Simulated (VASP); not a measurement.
# BSbH2 in VASP: notebook

BSbH2 is run at these levels: PBE+D3(BJ); tasks: single point.

Program: VASP 6.6.1. These are calculated values, not measurements. Logs are shortened: lines on timing, memory, paths and dates and some standing lists are left out, and cuts for length are marked.

## Step 1: The cell of the first run

The cell holds a slab with vacuum, 4 atoms: a = 3.642 Å, b = 3.642 Å, c = 32.000 Å, α = 90.00°, β = 90.00°, γ = 120.00°.

## Step 2: Single point, PBE+D3(BJ)

INCAR reads:

```
SYSTEM = BSbH2
PREC = Accurate
ENCUT = 420
EDIFF = 1E-6
ISMEAR = 0
SIGMA = 0.1
LREAL = .FALSE.
LASPH = .TRUE.
NELM = 120
ALGO = Normal
ISIF = 2
LWAVE = .FALSE.
LCHARG = .FALSE.
LDIPOL = .TRUE.
IDIPOL = 3
DIPOL = 0.5 0.5 0.496
GGA = PE
IVDW = 12
NBANDS = 13
GGA_COMPAT = .FALSE.
NELMDL = -8
```

KPOINTS reads:

```
Automatic mesh
0
G
  6 6 1
  0 0 0
```

POSCAR reads:

```
BSbH2
1.0
    3.6415900000      0.0000000000      0.0000000000
   -1.8207950000      3.1537094502      0.0000000000
    0.0000000000      0.0000000000     32.0000000000
B Sb H
1 1 2
Direct
    0.3333333333      0.6666666667      0.5116145833
    0.6666666667      0.3333333333      0.4883854167
    0.3333333333      0.6666666667      0.5475520833
    0.6666666667      0.3333333333      0.4352604167
```

Potentials or basis: VASP PAW PBE potentials, release 64 (B, Sb, H).

On the command line:

```
> cat potpaw_PBE.64/B/POTCAR potpaw_PBE.64/Sb/POTCAR potpaw_PBE.64/H/POTCAR > POTCAR
> mpirun -np 1 vasp_std > vasp.out
```

OUTCAR:

```text
SYSTEM = BSbH2
   PREC = Accurate
   ENCUT = 420
   EDIFF = 1E-6
   ISMEAR = 0
   LREAL = .FALSE.
   LASPH = .TRUE.
   NELM = 120
   ISIF = 2
   GGA = PE
   IVDW = 12
   NELMDL = -8
 IVDW          = 12

 ion  position               nearest neighbor table
   1  0.333  0.667  0.512-   3 1.15   2 2.23   2 2.23   2 2.23
   2  0.667  0.333  0.488-   4 1.70   1 2.23   1 2.23   1 2.23
   3  0.333  0.667  0.548-   1 1.15
   4  0.667  0.333  0.435-   2 1.70

  LATTYP: Found a hexagonal cell.
 ALAT       =     3.6415900000
 C/A-ratio  =     8.7873703520

  Lattice vectors:

 A1 = (   3.6415900000,   0.0000000000,   0.0000000000)
 A2 = (  -1.8207950000,   3.1537094502,   0.0000000000)
 A3 = (   0.0000000000,   0.0000000000,  32.0000000000)

Analysis of symmetry for initial positions (statically):
=====================================================================
 Subroutine PRICEL returns:
 Original cell was already a primitive cell.

 Routine SETGRP: Setting up the symmetry group for a
 hexagonal supercell.

 Subroutine GETGRP returns: Found  6 space group operations
 (whereof  6 operations were pure point group operations)
 out of a pool of 24 trial point group operations.

The static configuration has the point symmetry C_3v.

Analysis of symmetry for dynamics (positions and initial velocities):
=====================================================================
 Subroutine PRICEL returns:
 Original cell was already a primitive cell.

 Routine SETGRP: Setting up the symmetry group for a
 hexagonal supercell.

 Subroutine GETGRP returns: Found  6 space group operations
 (whereof  6 operations were pure point group operations)
 out of a pool of 24 trial point group operations.

The dynamic configuration has the point symmetry C_3v.

 Subroutine INISYM returns: Found  6 space group operations
 (whereof  6 operations are pure point group operations),
 and found     1 'primitive' translations

----------------------------------------------------------------------------------------

                                     Primitive cell

  volume of cell :     367.5045

  direct lattice vectors                    reciprocal lattice vectors
     3.641590000  0.000000000  0.000000000     0.274605323  0.158543457  0.000000000
    -1.820795000  3.153709450  0.000000000     0.000000000  0.317086915  0.000000000
     0.000000000  0.000000000 32.000000000     0.000000000  0.000000000  0.031250000

  length of vectors
     3.641590000  3.641590000 32.000000000     0.317086915  0.317086915  0.031250000

  position of ions in fractional coordinates (direct lattice)
     0.333333333  0.666666667  0.511614583
     0.666666667  0.333333333  0.488385417
     0.333333333  0.666666667  0.547552083
     0.666666667  0.333333333  0.435260417

  ion indices of the primitive-cell ions
   primitive index   ion index
                 1           1
                 2           2
                 3           3
                 4           4

----------------------------------------------------------------------------------------

 KPOINTS: Automatic mesh

Automatic generation of k-mesh.
 Grid dimensions read from file:
 generate k-points for:    6    6    1

 Generating k-lattice:

  Cartesian coordinates                     Fractional coordinates (reciprocal lattice)
     0.045767554  0.026423910  0.000000000     0.166666667  0.000000000  0.000000000
     0.000000000  0.052847819  0.000000000     0.000000000  0.166666667  0.000000000
     0.000000000  0.000000000  0.031250000     0.000000000  0.000000000  1.000000000

  Length of vectors
     0.052847819  0.052847819  0.031250000

  Shift w.r.t. Gamma in fractional coordinates (k-lattice)
     0.000000000  0.000000000  0.000000000

 Subroutine IBZKPT returns following result:
 ===========================================

 Found      7 irreducible k-points:

 Following reciprocal coordinates:
            Coordinates               Weight
  0.000000  0.000000  0.000000      1.000000
  0.166667  0.000000  0.000000      6.000000
  0.333333  0.000000  0.000000      6.000000
  0.500000  0.000000  0.000000      3.000000
  0.166667  0.166667  0.000000      6.000000
  0.333333  0.166667  0.000000     12.000000
  0.333333  0.333333  0.000000      2.000000
   k-points           NKPTS =      7   k-points in BZ     NKDIM =      7   number of bands    NBANDS=     13
   number of dos      NEDOS =    301   number of ions     NIONS =      4
   total plane-waves  NPLWV = 124416
   dimension x,y,z NGX =    24 NGY =   24 NGZ =  216
   dimension x,y,z NGXF=    48 NGYF=   48 NGZF=  432
   ions per type =               1   1   2
   NGX,Y,Z   is equivalent  to a cutoff of  10.96, 10.96, 11.22 a.u.
   NGXF,Y,Z  is equivalent  to a cutoff of  21.91, 21.91, 22.44 a.u.
 SYSTEM =  BSbH2
   PREC   = accura    normal or accurate (medium, high low for compatibility)
   ISTART =      0    job   : 0-new  1-cont  2-samecut
   ICHARG =      2    charge: 1-file 2-atom 10-const
   ISPIN  =      1    spin polarized calculation?
   LNONCOLLINEAR =      F non collinear calculations
   LSORBIT =      F    spin-orbit coupling
   LASPH  =      T    aspherical Exc in radial PAW
   ENCUT  =  420.0 eV  30.87 Ry    5.56 a.u.   6.09  6.09 53.47*2*pi/ulx,y,z
   NELM   =    120;   NELMIN=  2; NELMDL= -8     # of ELM steps
   EDIFF  = 0.1E-05   stopping-criterion for ELM
   LREAL  =      F    real-space projection
   EDIFFG = 0.1E-04   stopping-criterion for IOM
   NSW    =      0    number of steps for IOM
   IBRION =     -1    ionic relax: 0-MD 1-quasi-New 2-CG
   NFREE  =      0    steps in history (QN), initial steepest desc. (CG)
   ISIF   =      2    stress and relaxation
   ISYM   =      2    0-nonsym 1-usesym 2-fastsym
   POTIM  = 0.5000    time-step for ionic-motion
   TEBEG  =    0.0;   TEEND  =   0.0 temperature during run
   PSTRESS=    0.0 pullay stress
   NELECT =      10.0000    total number of electrons
   NUPDOWN=      -1.0000    fix difference up-down
   EMIN   =  10.00;   EMAX   =-10.00  energy-range for DOS
   EFERMI =   0.00;   METHOD = LEGACY
   ISMEAR =     0;   SIGMA  =   0.10  broadening in eV -4-tet -1-fermi 0-gaus
   EFERMI_NEDOS =   21; number of points for ismear=-14 and -15
   IALGO  =     38    algorithm
   IMIX   =      4    mixing-type and parameters
     AMIX     =   0.40;   BMIX     =  1.00
     AMIX_MAG =   1.60;   BMIX_MAG =  1.00
  volume/ion in A,a.u.               =      91.88       620.01
  Fermi-wavevector in a.u.,A,eV,Ry     =   0.492403  0.930507  3.298877  0.242461
  Thomas-Fermi vector in A             =   1.496285
   LORBIT       =      0    0 simple, 1 ext, 2 COOP (PROOUT), +10 PAW based schemes
   GGA     = PE    functional components
   LHFCALC =     F    Hartree Fock is set to
   AEXX    =    0.0000 exact exchange contribution
   IVDW    =    12    specifies the selected vdW correction
   LEPSILON=     F    determine dielectric tensor
   LRPA    =     F    only Hartree local field effects (RPA)
 non-spin polarized calculation
 Gauss-broadening in eV      SIGMA  =   0.10
  energy-cutoff  :      420.00
  volume of cell :      367.50
 maximum number of plane-waves:      7254
   NGX = 13   NGY = 13   NGZ =107

 number of electron      10.0000000 magnetization

 dipolmoment           0.000000      0.000000      0.040354 electrons x Angstroem

 Free energy of the ion-electron system (eV)
  ---------------------------------------------------
  ext. energy  EPLUGINS =         0.00000000
  ---------------------------------------------------
  free energy    TOTEN  =       -16.75211467 eV

  energy without entropy =      -16.75211467  energy(sigma->0) =      -16.75211467

 E-fermi :  -2.6413     XC(G=0):  -1.6311

 val. band max:       -3.0816256401   @ k =   0.0000   0.0000   0.0000
 cond. band min:      -0.4821254921   @ k =   0.3333   0.0000   0.0000
 fundamental gap:      2.5995001480
 Fermi energy:        -2.6412822462

 k-point     1 :       0.0000    0.0000    0.0000
  band No.  band energies     occupation
      1     -15.4279      2.00000
      2     -10.1966      2.00000
      3      -6.4120      2.00000
      4      -3.0816      2.00000
      5      -3.0816      2.00000
      6      -0.0889      0.00000
      7       0.0419      0.00000
      8       0.9264      0.00000
      9       1.0633      0.00000
     10       1.4474      0.00000
     11       1.5337      0.00000
     12       1.5337      0.00000
     13       1.7934      0.00000

 k-point     2 :       0.1667    0.0000    0.0000
  band No.  band energies     occupation
      1     -15.0682      2.00000
      2     -10.0315      2.00000
      3      -6.4298      2.00000
      4      -5.1227      2.00000
      5      -3.7736      2.00000
      6       0.0212      0.00000
      7       0.4433      0.00000
      8       1.3209      0.00000
      9       1.4177      0.00000
     10       1.8072      0.00000
     11       2.0812      0.00000
     12       2.2495      0.00000
     13       2.4468      0.00000

 k-point     3 :       0.3333    0.0000    0.0000
  band No.  band energies     occupation
      1     -14.0554      2.00000
      2     -10.0198      2.00000
      3      -7.5209      2.00000
      4      -6.4567      2.00000
      5      -4.7227      2.00000
      6      -0.4821      0.00000
      7       0.5928      0.00000
      8       1.7275      0.00000
      9       2.3218      0.00000
     10       2.6515      0.00000
     11       3.0096      0.00000
     12       3.2679      0.00000
     13       3.6685      0.00000

 k-point     4 :       0.5000    0.0000    0.0000
  band No.  band energies     occupation
      1     -13.0951      2.00000
      2     -10.8613      2.00000
      3      -7.8577      2.00000
      4      -6.6947      2.00000
      5      -5.0925      2.00000
      6      -0.4455      0.00000
      7       0.1554      0.00000
      8       1.4348      0.00000
      9       3.7217      0.00000
     10       3.8351      0.00000
     11       4.1584      0.00000
     12       4.5317      0.00000
     13       4.6860      0.00000

 k-point     5 :       0.1667    0.1667    0.0000
  band No.  band energies     occupation
      1     -14.3755      2.00000
      2      -9.8942      2.00000
      3      -6.8043      2.00000
      4      -6.4332      2.00000
      5      -5.1791      2.00000
      6       0.3127      0.00000
      7       1.0886      0.00000
      8       1.7118      0.00000
      9       2.1628      0.00000
     10       2.3616      0.00000
     11       2.4700      0.00000
     12       2.8154      0.00000
     13       3.0789      0.00000

 k-point     6 :       0.3333    0.1667    0.0000
  band No.  band energies     occupation
      1     -13.2127      2.00000
      2     -10.5088      2.00000
      3      -7.6448      2.00000
      4      -6.7807      2.00000
      5      -6.1183      2.00000
      6       0.2780      0.00000
      7       0.9208      0.00000
      8       2.0467      0.00000
      9       2.5274      0.00000
     10       3.5182      0.00000
     11       3.8883      0.00000
     12       4.1394      0.00000
     13       4.4875      0.00000

 k-point     7 :       0.3333    0.3333    0.0000
  band No.  band energies     occupation
      1     -12.5526      2.00000
      2     -10.8975      2.00000
      3      -7.5576      2.00000
      4      -7.1980      2.00000
      5      -6.8231      2.00000
      6       0.5431      0.00000
      7       0.8288      0.00000
      8       2.0260      0.00000
      9       4.0653      0.00000
     10       4.3996      0.00000
     11       5.1672      0.00000
     12       5.3082      0.00000
     13       5.4066      0.00000

------------------------ aborting loop because EDIFF is reached ----------------------------------------

 vacuum level on the upper side and lower side of the slab       (xc-potential included)         0.305        -0.319

 Edisp (eV)   -0.40508

 E8    (eV) :    -0.1687

  FORCE on cell =-STRESS in cart. coord.  units (eV):
  Direction    XX          YY          ZZ          XY          YZ          ZX
  --------------------------------------------------------------------------------------
  -------------------------------------------------------------------------------------
  Total       1.31880     1.31880     1.44004     0.00000     0.00000    -0.00000
  in kB       5.74945     5.74945     6.27801     0.00000     0.00000    -0.00000
  external pressure =        5.93 kB  Pullay stress =        0.00 kB

 VOLUME and BASIS-vectors are now :
 -----------------------------------------------------------------------------
  energy-cutoff  :      420.00
  volume of cell :      367.50
      direct lattice vectors                 reciprocal lattice vectors
     3.641590000  0.000000000  0.000000000     0.274605323  0.158543457  0.000000000
    -1.820795000  3.153709450  0.000000000     0.000000000  0.317086915  0.000000000
     0.000000000  0.000000000 32.000000000     0.000000000  0.000000000  0.031250000

 POSITION                                       TOTAL-FORCE (eV/Angst)
 -----------------------------------------------------------------------------------
     -0.00000      2.10247     16.37167        -0.000000     -0.000000     -1.962491
      1.82080      1.05124     15.62833         0.000000      0.000000      0.935381
     -0.00000      2.10247     17.52167        -0.000000      0.000000      1.318192
      1.82080      1.05124     13.92833        -0.000000     -0.000000     -0.291083
 -----------------------------------------------------------------------------------
    total drift:                                0.000000     -0.000000      0.000351

  FREE ENERGIE OF THE ION-ELECTRON SYSTEM (eV)
  ---------------------------------------------------
  free  energy   TOTEN  =       -17.1571911169 eV

  energy  without entropy=      -17.1571911168  energy(sigma->0) =      -17.15719112

 vacuum level on the upper side and lower side of the slab         1.513         0.876
```

Wall time 37 s (1 thread of Intel Xeon 6975P-C (Granite Rapids), shared host); peak memory 0.34 GiB.

Results:

```
Free energy                : -17.1572 eV
Largest force              : 1.962 eV/Å
Band gap on the k mesh     : 2.60 eV, indirect (least direct gap 2.99 eV)
Dispersion energy per atom : -0.101 eV
```

Forces in eV/Å, atoms in the order of the input:
```
B    0.000  0.000 -1.962
Sb   0.000  0.000  0.935
H    0.000  0.000  1.318
H    0.000  0.000 -0.291
```

Caveat: spin-orbit coupling is left out, which moves the levels of the heavy elements.

## Step 3: Single point, PBE+D3(BJ)

INCAR reads:

```
  PREC = Accurate
  ENCUT = 420
  EDIFF = 1E-6
  ISMEAR = 0
  SIGMA = 0.1
  LREAL = F
  LASPH = T
  NELM = 120
  ALGO = Normal
  ISIF = 2
  LWAVE = F
  LCHARG = T
  LDIPOL = T
  IDIPOL = 3
  DIPOL = 0.5 0.5 0.496
  GGA = PE
  IVDW = 12
  LELF = T
  LVHAR = T
  LVACPOTAV = T
  NBANDS = 13
  GGA_COMPAT = F
  NELMDL = -8
```

KPOINTS reads:

```
regular mesh
0
Gamma
  6 6 1
```

POSCAR is that of step 2.

Potentials or basis: VASP PAW PBE potentials, release 64 (B, Sb, H).

On the command line:

```
> cat potpaw_PBE.64/B/POTCAR potpaw_PBE.64/Sb/POTCAR potpaw_PBE.64/H/POTCAR > POTCAR
> mpirun -np 1 vasp_std > vasp.out
```

Wall time 33 s (1 thread of Intel Xeon 6975P-C (Granite Rapids), shared host); peak memory 0.34 GiB.

Results (log left out):

```yaml
Free_energy: -17.1572 eV
Largest_force: 1.962 eV/Å
Band_gap_on_the_k_mesh: 2.60 eV, indirect (least direct gap 2.99 eV)
Dispersion_energy_per_atom: -0.101 eV
```

Forces on the atoms (eV/Å):
```
B    0.000  0.000 -1.962
Sb   0.000  0.000  0.935
H    0.000  0.000  1.318
H    0.000  0.000 -0.291
```

Levels at points of the mesh, in eV from the valence-band top:
```
           k point  band 3  band 4  band 5  band 6  band 7  band 8
(0.00, 0.00, 0.00)   -3.33    0.00    0.00    2.99    3.12    4.01
(0.50, 0.00, 0.00)   -4.78   -3.61   -2.01    2.64    3.24    4.52
```

Caveat: spin-orbit coupling is left out, which moves the levels of the heavy elements.

## Step 4: Single point, PBE+D3(BJ)

This run uses another cell than the first one, of 96.47 Å³/atom, 1.050 times its volume.

INCAR reads:

```
ALGO = Normal
DIPOL = 0.5 0.5 0.496
EDIFF = 1E-6
ENCUT = 420
GGA = PE
GGA_COMPAT = False
IDIPOL = 3
ISIF = 2
ISMEAR = 0
IVDW = 12
LASPH = True
LCHARG = False
LDIPOL = True
LREAL = False
LWAVE = False
NBANDS = 13
NELM = 120
NELMDL = -8
PREC = Accurate
SIGMA = 0.1
```

KPOINTS reads:

```
k-points
0
Gamma
  6 6 1
```

POSCAR reads:

```
BSbH2
1.0
    3.7315640658      0.0000000000      0.0000000000
   -1.8657820329      3.2316292768      0.0000000000
    0.0000000000      0.0000000000     32.0000000000
B Sb H
1 1 2
Direct
    0.3333333333      0.6666666667      0.5095889942
    0.6666666667      0.3333333333      0.4897353993
    0.3333333333      0.6666666667      0.5473181306
    0.6666666667      0.3333333333      0.4361699760
```

On the command line:

```
> cat potpaw_PBE.64/B/POTCAR potpaw_PBE.64/Sb/POTCAR potpaw_PBE.64/H/POTCAR > POTCAR
> mpirun -np 1 vasp_std > vasp.out
```

Run time: 52 s. Hardware: 1 thread of Intel Xeon 6975P-C (Granite Rapids), shared host; peak memory 0.4 GiB.

Results (log left out):

```yaml
Free_energy: -17.2666 eV
Largest_force: 0.129 eV/Å
Band_gap_on_the_k_mesh: 2.69 eV, direct
Dispersion_energy_per_atom: -0.097 eV
```

Forces in eV/Å, atoms in the order of the input:
```
B    0.000  0.000  0.017
Sb   0.000  0.000  0.107
H    0.000  0.000  0.005
H    0.000  0.000 -0.129
```

Levels at points of the mesh, in eV from the valence-band top:
```csv
k point,band 3,band 4,band 5,band 6,band 7,band 8
"(0.00, 0.00, 0.00)",-2.53,0.00,0.00,2.69,3.71,4.40
"(0.50, 0.00, 0.00)",-4.16,-2.93,-1.87,2.74,3.81,5.06
```

Caveat: spin-orbit coupling is left out, which moves the levels of the heavy elements.
